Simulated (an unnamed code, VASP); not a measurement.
**Cu3Re in VASP and in the unnamed code**

```
Cu Re
1.0
     2.61101    0.00000    0.00000
     0.00000    2.61101    0.00000
     0.00000    0.00000    7.45971
Cu Re
3 1
Direct
  0.50000 0.50000 0.23785
  0.50000 0.50000 0.76215
  0.00000 0.00000 0.00000
  0.00000 0.00000 0.50000
```

Alike in both runs: task relaxation of cell and atoms; functional PBE; k mesh 18 × 18 × 6; occupations gaussian, width 0.1 eV; no spin polarisation.

|  | VASP | unnamed code |
| --- | --- | --- |
| version | VASP 6.6.1 | unnamed code |
| potentials or method | VASP PAW PBE potentials, release 64 (Cu, Re) | scalar-relativistic, plane waves, PAW |
| plane-wave cutoff (eV) | 600 | 420 |
| valence electrons in the cell | 40 | 72 |

```tsv
	VASP	unnamed code	unnamed code less VASP
gap on the k mesh at the Fermi level, each at its own relaxed structure (eV)	none	none	-
relaxed volume (Å³/atom)	12.78	12.76	-0.027
relaxed length of the cell vector where the two differ most in proportion (Å)	7.551	7.507	-0.0440
```

A gap of «none» marks a metal or a gap that the smearing closes. VASP's potentials hold 40 valence electrons a cell and the unnamed code's 72, so a difference there can come from the potentials and not from the codes.

Spin-orbit coupling is off throughout.

How long it took:

|  | VASP | unnamed code |
| --- | --- | --- |
| wall time | not given | 146 s |
| run on | 1 core | 1 thread |
| processor | Intel Xeon Platinum 8259CL (Skylake/Cascade Lake) | Intel Xeon at 2.8 GHz (Skylake/Cascade Lake) |
| launch command | `mpirun -np 1 vasp_std > vasp.out` | `dft run input.yaml --threads 1 --pin off --max-ram 2560MiB --backend cpu --events-out ev --progress --plain --runs-dir out` |

Each time is that of a single run on a host shared with other jobs, which can slow it. The unnamed code's time covers its whole relaxation, of 5 steps. The unnamed code was a development build. These times show the scale of the cost.
